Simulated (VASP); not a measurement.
# GaN (Cm) in VASP: a series of runs

The runs below take GaN through single point, with r2SCAN.

Everything below comes from runs of VASP 6.6.1. Logs are shortened: lines on timing, memory, paths and dates and some standing lists are left out, and cuts for length are marked.

**1. The cell of the first run**

Symmetry: Cm, No. 8, monoclinic system. The conventional cell has a = 5.508 Å, b = 3.180 Å, c = 10.342 Å, α = 90.00°, β = 92.54°, γ = 90.00°. Within 2.6 Å of Ga (site symmetry m) lie 4 N at 1.95 to 1.99 Å. Within 2.6 Å of Ga (site symmetry m) lie 4 N at 1.94 to 1.95 Å. Within 2.6 Å of Ga (site symmetry m) lie 4 N at 1.94 to 1.95 Å. Ga (site symmetry m) has 4 N at 1.94 to 1.95 Å within 2.6 Å. Within 2.6 Å of N (site symmetry m) lie 4 Ga at 1.95 to 1.99 Å. Within 2.6 Å of N (site symmetry m) lie 4 Ga at 1.94 to 1.95 Å. N (site symmetry m) has 4 Ga at 1.94 to 1.95 Å within 2.6 Å. Within 2.6 Å of N (site symmetry m) lie 4 Ga at 1.94 to 1.95 Å.

**2. Single point, r2SCAN**

Contents of POSCAR:

```
GaN
1.0
   -3.1799996605      0.0000000000      0.0000000000
   -1.5899998302     -2.7539604900      0.0000000000
   -4.3726585331     -2.5245555812     10.3320000000
Ga N
4 4
Direct
   -0.4974260417     -0.4974260417      0.9062500000
   -0.0390760417     -0.0390760417      0.4062500000
    0.5234322917      0.5234322917      0.1562500000
    0.0650822917      0.0650822917      0.6562500000
    0.2473927083      0.2473927083      0.0937500000
   -0.2109572917     -0.2109572917      0.5937500000
    0.3515510417      0.3515510417      0.3437500000
   -0.1067989583     -0.1067989583      0.8437500000
```

Contents of INCAR.step1:

```
ALGO     = Normal         # electronic algorithm
EDIFF    = 1E-4           # SCF threshold, eV
ENCUT    = 520            # plane-wave cutoff, eV
GGA      = PE             # functional
ISMEAR   = 0              # smearing method
LASPH    = T              # aspherical terms in the spheres
LCHARG   = F              # write CHGCAR
LREAL    = F              # projectors in reciprocal space
LWAVE    = T              # write WAVECAR
NBANDS   = 46             # bands
NELM     = 100            # most SCF steps
PREC     = Accurate       # precision mode
SIGMA    = 0.05           # smearing width, eV
```

Contents of INCAR.step2:

```
ALGO     = Normal         # electronic algorithm
EDIFF    = 1E-6           # SCF threshold, eV
ENCUT    = 520            # plane-wave cutoff, eV
ISIF     = 2              # what is computed and relaxed
ISMEAR   = 0              # smearing method
ISTART   = 1            
LASPH    = T              # aspherical terms in the spheres
LCHARG   = F              # write CHGCAR
LMIXTAU  = T            
LREAL    = F              # projectors in reciprocal space
LWAVE    = F              # write WAVECAR
METAGGA  = R2SCAN         # meta-GGA
NBANDS   = 46             # bands
NELM     = 100            # most SCF steps
PREC     = Accurate       # precision mode
SIGMA    = 0.05           # smearing width, eV
```

Contents of KPOINTS:

```
k-points
0
Gamma
  10 10 3
```

Potentials or basis: VASP PAW PBE potentials, release 64 (Ga_d, N).

Started as:

```bash
cat potpaw_PBE.64/Ga_d/POTCAR potpaw_PBE.64/N/POTCAR > POTCAR
cp INCAR.step1 INCAR
mpirun -np 1 vasp_std > vasp.out
cp INCAR.step2 INCAR
mpirun -np 1 vasp_std > vasp.out
```

OUTCAR:

```text
EDIFF = 1E-6
   ENCUT = 520
   ISIF = 2
   ISMEAR = 0
   ISTART = 1
   LASPH = T
   LREAL = F
   METAGGA = R2SCAN
   NELM = 100
   PREC = Accurate

 ion  position               nearest neighbor table
   1  0.503  0.503  0.906-   8 1.95   8 1.95   8 1.95   5 1.99
   2  0.961  0.961  0.406-   6 1.94   7 1.95   7 1.95   7 1.95
   3  0.523  0.523  0.156-   7 1.94   5 1.95   5 1.95   5 1.95
   4  0.065  0.065  0.656-   8 1.94   6 1.95   6 1.95   6 1.95
   5  0.247  0.247  0.094-   3 1.95   3 1.95   3 1.95   1 1.99
   6  0.789  0.789  0.594-   2 1.94   4 1.95   4 1.95   4 1.95
   7  0.352  0.352  0.344-   3 1.94   2 1.95   2 1.95   2 1.95
   8  0.893  0.893  0.844-   4 1.94   1 1.95   1 1.95   1 1.95

  LATTYP: Found a base centered monoclinic cell.
 ALAT       =     5.5079209800
 B/A-ratio  =     0.5773502692
 C/A-ratio  =     1.8776925324
 COS(beta)  =    -0.0443629607

  Lattice vectors:

 A1 = (  -3.1799996605,  -0.0000000000,   0.0000000000)
 A2 = (  -1.5899998302,  -2.7539604900,   0.0000000000)
 A3 = (   0.3973409576,   0.2294049088,  10.3320000000)

Analysis of symmetry for initial positions (statically):
=====================================================================
 Subroutine PRICEL returns:
 Original cell was already a primitive cell.

 Routine SETGRP: Setting up the symmetry group for a
 base centered monoclinic supercell.

 Subroutine GETGRP returns: Found  2 space group operations
 (whereof  2 operations were pure point group operations)
 out of a pool of  4 trial point group operations.

The static configuration has the point symmetry C_1h.

Analysis of symmetry for dynamics (positions and initial velocities):
=====================================================================
 Subroutine PRICEL returns:
 Original cell was already a primitive cell.

 Routine SETGRP: Setting up the symmetry group for a
 base centered monoclinic supercell.

 Subroutine GETGRP returns: Found  2 space group operations
 (whereof  2 operations were pure point group operations)
 out of a pool of  4 trial point group operations.

The dynamic configuration has the point symmetry C_1h.

 Subroutine INISYM returns: Found  2 space group operations
 (whereof  2 operations are pure point group operations),
 and found     1 'primitive' translations

----------------------------------------------------------------------------------------

                                     Primitive cell

  volume of cell :      90.4835

  direct lattice vectors                    reciprocal lattice vectors
    -3.179999661  0.000000000  0.000000000    -0.314465442  0.181556708 -0.088724352
    -1.589999830 -2.753960490  0.000000000     0.000000000 -0.363113416 -0.088724352
    -4.372658533 -2.524555581 10.332000000     0.000000000  0.000000000  0.096786682

  length of vectors
     3.179999661  3.179999660 11.499728150     0.373795884  0.373795884  0.096786682

  position of ions in fractional coordinates (direct lattice)
     0.502573958  0.502573958  0.906250000
     0.960923958  0.960923958  0.406250000
     0.523432292  0.523432292  0.156250000
     0.065082292  0.065082292  0.656250000
     0.247392708  0.247392708  0.093750000
     0.789042708  0.789042708  0.593750000
     0.351551042  0.351551042  0.343750000
     0.893201042  0.893201042  0.843750000

  ion indices of the primitive-cell ions
   primitive index   ion index
                 1           1
                 2           2
                 3           3
                 4           4
                 5           5
                 6           6
                 7           7
                 8           8

----------------------------------------------------------------------------------------

 KPOINTS: k-points

Automatic generation of k-mesh.
 Grid dimensions read from file:
 generate k-points for:   10   10    3

 Generating k-lattice:

  Cartesian coordinates                     Fractional coordinates (reciprocal lattice)
    -0.031446544  0.018155671 -0.008872435     0.100000000 -0.000000000  0.000000000
     0.000000000 -0.036311342 -0.008872435     0.000000000  0.100000000  0.000000000
     0.000000000  0.000000000  0.032262227     0.000000000  0.000000000  0.333333333

  Length of vectors
     0.037379588  0.037379588  0.032262227

  Shift w.r.t. Gamma in fractional coordinates (k-lattice)
     0.000000000  0.000000000  0.000000000

 Subroutine IBZKPT returns following result:
 ===========================================

 Found     86 irreducible k-points:

 Following reciprocal coordinates:
            Coordinates               Weight
  0.000000  0.000000  0.000000      1.000000
  0.100000 -0.000000 -0.000000      4.000000
  0.200000 -0.000000 -0.000000      4.000000
  0.300000 -0.000000 -0.000000      4.000000
  0.400000 -0.000000  0.000000      4.000000
  0.500000 -0.000000  0.000000      2.000000
[... 16 lines left out ...]
  0.300000  0.300000  0.000000      2.000000
  0.400000  0.300000  0.000000      4.000000
 [... further k-points ...]
   k-points           NKPTS =     86   k-points in BZ     NKDIM =     86   number of bands    NBANDS=     46
   number of dos      NEDOS =    301   number of ions     NIONS =      8
   total plane-waves  NPLWV =  51840
   dimension x,y,z NGX =    24 NGY =   24 NGZ =   90
   dimension x,y,z NGXF=    48 NGYF=   48 NGZF=  180
   ions per type =               4   4
   NGX,Y,Z   is equivalent  to a cutoff of  12.55, 12.55, 13.01 a.u.
   NGXF,Y,Z  is equivalent  to a cutoff of  25.09, 25.09, 26.02 a.u.
 SYSTEM =  unknown system
   PREC   = accura    normal or accurate (medium, high low for compatibility)
   ISTART =      1    job   : 0-new  1-cont  2-samecut
   ICHARG =      0    charge: 1-file 2-atom 10-const
   ISPIN  =      1    spin polarized calculation?
   LNONCOLLINEAR =      F non collinear calculations
   LSORBIT =      F    spin-orbit coupling
   LASPH  =      T    aspherical Exc in radial PAW
   ENCUT  =  520.0 eV  38.22 Ry    6.18 a.u.   5.91  5.91 21.38*2*pi/ulx,y,z
   NELM   =    100;   NELMIN=  2; NELMDL=  0     # of ELM steps
   EDIFF  = 0.1E-05   stopping-criterion for ELM
   LREAL  =      F    real-space projection
   EDIFFG = 0.1E-04   stopping-criterion for IOM
   NSW    =      0    number of steps for IOM
   IBRION =     -1    ionic relax: 0-MD 1-quasi-New 2-CG
   NFREE  =      0    steps in history (QN), initial steepest desc. (CG)
   ISIF   =      2    stress and relaxation
   ISYM   =      2    0-nonsym 1-usesym 2-fastsym
   POTIM  = 0.5000    time-step for ionic-motion
   TEBEG  =    0.0;   TEEND  =   0.0 temperature during run
   PSTRESS=    0.0 pullay stress
   NELECT =      72.0000    total number of electrons
   NUPDOWN=      -1.0000    fix difference up-down
   EMIN   =  10.00;   EMAX   =-10.00  energy-range for DOS
   EFERMI =   0.00;   METHOD = LEGACY
   ISMEAR =     0;   SIGMA  =   0.05  broadening in eV -4-tet -1-fermi 0-gaus
   EFERMI_NEDOS =   21; number of points for ismear=-14 and -15
   IALGO  =     38    algorithm
   IMIX   =      4    mixing-type and parameters
     AMIX     =   0.40;   BMIX     =  1.00
     AMIX_MAG =   1.60;   BMIX_MAG =  1.00
  volume/ion in A,a.u.               =      11.31        76.33
  Fermi-wavevector in a.u.,A,eV,Ry     =   1.517036  2.866783 31.312431  2.301399
  Thomas-Fermi vector in A             =   2.626346
   LORBIT       =      0    0 simple, 1 ext, 2 COOP (PROOUT), +10 PAW based schemes
   METAGGA = R2SCAN    functional components
   LHFCALC =     F    Hartree Fock is set to
   AEXX    =    0.0000 exact exchange contribution
   IVDW    =     0    specifies the selected vdW correction
   LEPSILON=     F    determine dielectric tensor
   LRPA    =     F    only Hartree local field effects (RPA)
 non-spin polarized calculation
 Gauss-broadening in eV      SIGMA  =   0.05
  energy-cutoff  :      520.00
  volume of cell :       90.48
 maximum number of plane-waves:      2456
   NGX = 11   NGY = 11   NGZ = 43

 number of electron      71.9999992 magnetization

 Free energy of the ion-electron system (eV)
  ---------------------------------------------------
  ext. energy  EPLUGINS =         0.00000000
  ---------------------------------------------------
  free energy    TOTEN  =       -87.44055800 eV

  energy without entropy =      -87.44055800  energy(sigma->0) =      -87.44055800

 E-fermi :   5.5083     XC(G=0): -12.7023

 val. band max:        5.2366858951   @ k =   0.0000   0.0000   0.0000
 cond. band min:       7.4723849529   @ k =   0.0000   0.0000   0.0000
 fundamental gap:      2.2356990578
 Fermi energy:         5.5083259767

 k-point     1 :       0.0000    0.0000    0.0000
  band No.  band energies     occupation
      1     -11.6894      2.00000
      2     -11.1161      2.00000
      3     -11.0567      2.00000
      4     -10.6354      2.00000
      5      -8.7475      2.00000
      6      -8.7181      2.00000
[... 38 lines left out ...]
     45      15.9353      0.00000
     46      16.1708      0.00000

 k-point     2 :       0.1000   -0.0000   -0.0000
  band No.  band energies     occupation
      1     -11.5835      2.00000
      2     -11.1010      2.00000
      3     -10.9424      2.00000
      4     -10.6098      2.00000
      5      -8.7343      2.00000
      6      -8.7036      2.00000
[... 38 lines left out ...]
     45      15.8881      0.00000
     46      16.1381      0.00000

 k-point     3 :       0.2000   -0.0000   -0.0000
  band No.  band energies     occupation
      1     -11.3063      2.00000
      2     -10.9806      2.00000
      3     -10.7460      2.00000
      4     -10.5479      2.00000
      5      -8.6941      2.00000
      6      -8.6647      2.00000
[... 1018 lines left out ...]
     45      15.8774      0.00000
     46      16.3156      0.00000

 k-point    24 :       0.4000    0.3000    0.0000
  band No.  band energies     occupation
      1     -10.8102      2.00000
      2     -10.6913      2.00000
      3     -10.5282      2.00000
      4     -10.4492      2.00000
      5      -8.6727      2.00000
      6      -8.6439      2.00000
[... 38 lines left out ...]
     45      15.6636      0.00000
     46      15.7381      0.00000

 [... further k-points ...]
[... 5 lines left out ...]
  --------------------------------------------------------------------------------------
  -------------------------------------------------------------------------------------
  Total        0.2442840      0.8746295      1.7695675     -0.5458952     -1.0208403     -1.7681683
  in kB        4.3255016     15.4869367     31.3334731     -9.6660863    -18.0758699    -31.3086985
  external PRESSURE =      17.0486371 kB  Pullay stress =       0.0000000 kB

 VOLUME and BASIS-vectors are now :
 -----------------------------------------------------------------------------
  energy-cutoff  :      520.00
  volume of cell :       90.48
      direct lattice vectors                 reciprocal lattice vectors
    -3.179999661  0.000000000  0.000000000    -0.314465442  0.181556708 -0.088724352
    -1.589999830 -2.753960490  0.000000000     0.000000000 -0.363113416 -0.088724352
    -4.372658533 -2.524555581 10.332000000     0.000000000  0.000000000  0.096786682

 POSITION                                       TOTAL-FORCE (eV/Angst)
 -----------------------------------------------------------------------------------
     -6.36000     -3.67195      9.36338         0.581202      0.335557      0.140642
     -6.36000     -3.67195      4.19738        -0.016078     -0.009282     -0.190661
     -3.18000     -1.83597      1.61438        -0.182573     -0.105409     -0.020353
     -3.18000     -1.83597      6.78038         0.038253      0.022085     -0.181683
     -1.59000     -0.91799      0.96863        -0.496359     -0.286573     -0.243194
     -6.36000     -3.67195      6.13463        -0.000500     -0.000288      0.177274
     -3.18000     -1.83597      3.55163        -0.028105     -0.016226      0.189243
     -7.95000     -4.58993      8.71762         0.104159      0.060136      0.128732
 -----------------------------------------------------------------------------------
    total drift:                                0.000827      0.000478      0.061389

  FREE ENERGIE OF THE ION-ELECTRON SYSTEM (eV)
  ---------------------------------------------------
  free  energy   TOTEN  =       -87.4405580021 eV

  energy  without entropy=      -87.4405580021  energy(sigma->0) =      -87.44055800
```

Run time: 24 min. Hardware: 1 thread of Intel Xeon 8259CL, shared host; peak memory 0.41 GiB.

What came out:

* Free energy: -87.4406 eV
* Pressure: 1.7 GPa
* Largest force: 0.686 eV/Å
* Band gap on the k mesh: 2.24 eV

Forces on the atoms (eV/Å):
```
Ga   0.581  0.336  0.141
Ga  -0.016 -0.009 -0.191
Ga  -0.183 -0.105 -0.020
Ga   0.038  0.022 -0.182
N   -0.496 -0.287 -0.243
N   -0.001  0.000  0.177
N   -0.028 -0.016  0.189
N    0.104  0.060  0.129
```

Caveat: the PAW data sets were made with another functional, which shifts forces and pressure a little.

**3. Single point, r2SCAN**

Contents of POSCAR:

```
GaN
1.0
   -3.1799996605      0.0000000000      0.0000000000
   -1.5899998302     -2.7539604900      0.0000000000
   -2.7823407029     -1.6063851538     10.3320000000
Ga N
4 4
Direct
   -0.1952822917     -0.1952822917      0.9062500000
    0.0963677083      0.0963677083      0.4062500000
    0.5755260417      0.5755260417      0.1562500000
    0.2838760417      0.2838760417      0.6562500000
    0.2786489583      0.2786489583      0.0937500000
   -0.0130010417     -0.0130010417      0.5937500000
    0.4661572917      0.4661572917      0.3437500000
    0.1745072917      0.1745072917      0.8437500000
```

Contents of INCAR.step1:

```
ALGO = Normal ; EDIFF = 1E-4
ENCUT = 520 ; GGA = PE
ISMEAR = 0 ; LASPH = T
LCHARG = F ; LREAL = F
LWAVE = T ; NBANDS = 46
NELM = 100 ; PREC = Accurate
SIGMA = 0.05
```

Contents of INCAR.step2:

```
ALGO = Normal ; EDIFF = 1E-6
ENCUT = 520 ; ISIF = 2
ISMEAR = 0 ; ISTART = 1
LASPH = T ; LCHARG = T
LELF = T ; LMIXTAU = T
LREAL = F ; LVHAR = T
LWAVE = F ; METAGGA = R2SCAN
NBANDS = 46 ; NELM = 100
PREC = Accurate ; SIGMA = 0.05
```

KPOINTS is that of step 2.

Potentials or basis: VASP PAW PBE potentials, release 64 (Ga_d, N).

Started as:

```bash
cat potpaw_PBE.64/Ga_d/POTCAR potpaw_PBE.64/N/POTCAR > POTCAR
cp INCAR.step1 INCAR
mpirun -np 1 vasp_std > vasp.out
cp INCAR.step2 INCAR
mpirun -np 1 vasp_std > vasp.out
```

It took 21 min on 1 thread of Intel Xeon 8259CL, shared host; peak memory 0.39 GiB.

It converged, with:

```yaml
Free_energy: -86.2357 eV
Pressure: 0.5 GPa
Largest_force: 0.762 eV/Å
Band_gap_on_the_k_mesh: 1.68 eV
```

Forces on the atoms (eV/Å):
```
Ga  -0.490 -0.283 -0.183
Ga   0.001  0.001 -0.389
Ga   0.361  0.209  0.638
Ga   0.036  0.021 -0.388
N   -0.172 -0.099 -0.678
N    0.018  0.011  0.332
N   -0.027 -0.016  0.415
N    0.272  0.157  0.252
```

Stress tensor (GPa, compression positive):
```
-0.60  2.54  0.21
 2.54 -3.53  0.12
 0.21  0.12  5.73
```

Levels at points of the mesh, in eV from the valence-band top:
```tsv
k point	band 32	band 33	band 34	band 35	band 36	band 37	band 38	band 39	band 40	band 41
(0.00, 0.00, 0.00)	-0.56	-0.50	-0.22	-0.10	0.00	1.68	4.14	4.54	4.70	8.28
(0.50, 0.00, 0.00)	-2.35	-2.33	-2.05	-1.29	-1.00	3.02	5.08	5.30	5.54	6.56
(0.50, 0.50, 0.00)	-2.28	-2.14	-2.11	-1.27	-1.20	2.80	4.95	5.28	5.59	7.05
```

Caveat: the PAW data sets were made with another functional, which shifts forces and pressure a little.
